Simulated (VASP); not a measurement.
Input of a VASP 6.6.1 run:

Contents of INCAR:

```
ALGO     = Normal         # electronic algorithm
EDIFF    = 1E-6           # SCF threshold, eV
ENCUT    = 520            # plane-wave cutoff, eV
GGA      = PS             # functional
GGA_COMPAT= F            
ISIF     = 2              # what is computed and relaxed
ISMEAR   = -1             # smearing method
ISPIN    = 2              # spin polarisation
ISYM     = -1           
KPAR     = 1            
LASPH    = T              # aspherical terms in the spheres
LCHARG   = T              # write CHGCAR
LELF     = T              # ELF
LORBIT   = 11             # projections on sites
LREAL    = Auto         
LVHAR    = T            
LWAVE    = F              # write WAVECAR
MAGMOM   = 0 0 0 0 0 0 0 0 0 0 0 0 0 0 0 0 0 0 0 0.111 0 0 0 0 0 0 0 0.111 0 0 0 0 0 0 0 0 0 0 0 0 0 0 0 0 0 0 0 0 0 0 0 0 0 0 0 0 0 0 0 0 0 0 0 0 0 0 0 0 0 0 0 0.111 0 0 0 0.111 0 0 0.111 0 0 0 0 0 0 0 0 0 0 0 0 0 0 0.111 0 0 0.111 0 0 0 0.111 0 0 0 0 0 0 0 0 0 0 0 0 0 0 0 0 0 0 0 0.111 # initial moments
NBANDS   = 358            # bands
NELM     = 200            # most SCF steps
PREC     = Accurate       # precision mode
SIGMA    = 0.05           # smearing width, eV
```

The input KPOINTS:

```
explicit points
1
Reciprocal
  0.25000000   0.25000000   0.25000000 1
```

POSCAR

```
Al48HO72
1.0
    9.5478620000      0.0000000000      0.0000000000
   -4.7739310000      8.2686910000      0.0000000000
    0.0000000000      0.0000000000     13.0135760000
Al O H
48 72 1
Direct
    0.3332730000      0.1662490000      0.1854070000
    0.3330780000      0.6660810000      0.1854060000
    0.8331510000      0.1662040000      0.1851200000
    0.8331070000      0.6662760000      0.1854030000
    0.1664690000      0.3328810000      0.0187250000
    0.1664720000      0.8328570000      0.0188060000
[... 113 lines left out ...]
    0.6665580000      0.9858200000      0.9167260000
    0.4997880000      0.4995330000      0.5000140000
```

Potentials or basis: VASP PAW PBE potentials, release 64 (Al, O, H).

Launch:

```bash
$ cat potpaw_PBE.64/Al/POTCAR potpaw_PBE.64/O/POTCAR potpaw_PBE.64/H/POTCAR > POTCAR
$ mpirun -np 4 vasp_std > vasp.out
```

Problem. Estimate the net moment.

Solution. 1.00 μB per cell.

Problem. Predict the largest force.

Solution. 0.008 eV/Å.

Stress tensor (GPa, compression positive):
```
 0.89 -0.04  0.00
-0.04  0.83  0.00
 0.00  0.00  0.48
```

Caveat: the PAW data sets were made with another functional, which shifts forces and pressure a little.

Run time: the PBEsol single point behind this (121 atoms in its input) took 7.1 min (wall time) on 4 MPI ranks of Intel Xeon Platinum 8259CL (Skylake/Cascade Lake). The host was shared, so the time is rough.
